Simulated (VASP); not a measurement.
I:

```
I
1.0
     3.58866   -2.14132    0.00000
     3.58866    2.14132    0.00000
     0.00000    0.00000    9.62721
I
4
Direct
  0.82543 0.17457 0.12318
  0.67457 0.32543 0.62318
  0.17457 0.82543 0.87682
  0.32543 0.67457 0.37682
```

Base run:

- Program: VASP 6.6.1
- Functional: LDA
- Potentials or basis: VASP PAW LDA potentials, release 64 (I)
- Cutoff: 520 eV
- k mesh: 9 × 9 × 4
- Occupations: gaussian, width 1 eV
- Spin: no spin polarisation

Its results: band gap on the k mesh 0.69 eV (least direct gap 1.04 eV); pressure 0.9 GPa; largest force 0.323 eV/Å.

**Question.** The run is repeated on the same cell with these changes: cutoff from 520 eV to 500 eV; occupations from gaussian, width 1 eV to methfessel-paxton, width 1 eV. What comes out?

**Answer.** Band gap on the k mesh 0.62 eV (least direct gap 0.98 eV); pressure -0.4 GPa; largest force 0.025 eV/Å.

Caveats: so wide a smearing shifts energies and pressures; spin-orbit coupling is left out, which moves the levels of the heavy elements.

A k mesh can miss the band edges.

Of two timed runs behind this (LDA single point; inputs of 4 atoms), the shorter needed 2.1 min of wall time and the longer 5.7 min, on one MPI rank of Intel Xeon 8481C or Intel Xeon Platinum 8375C (Ice Lake). Launch command: `mpirun -np 1 vasp_std > vasp.out`. The hosts were shared with other jobs, which can slow a run.
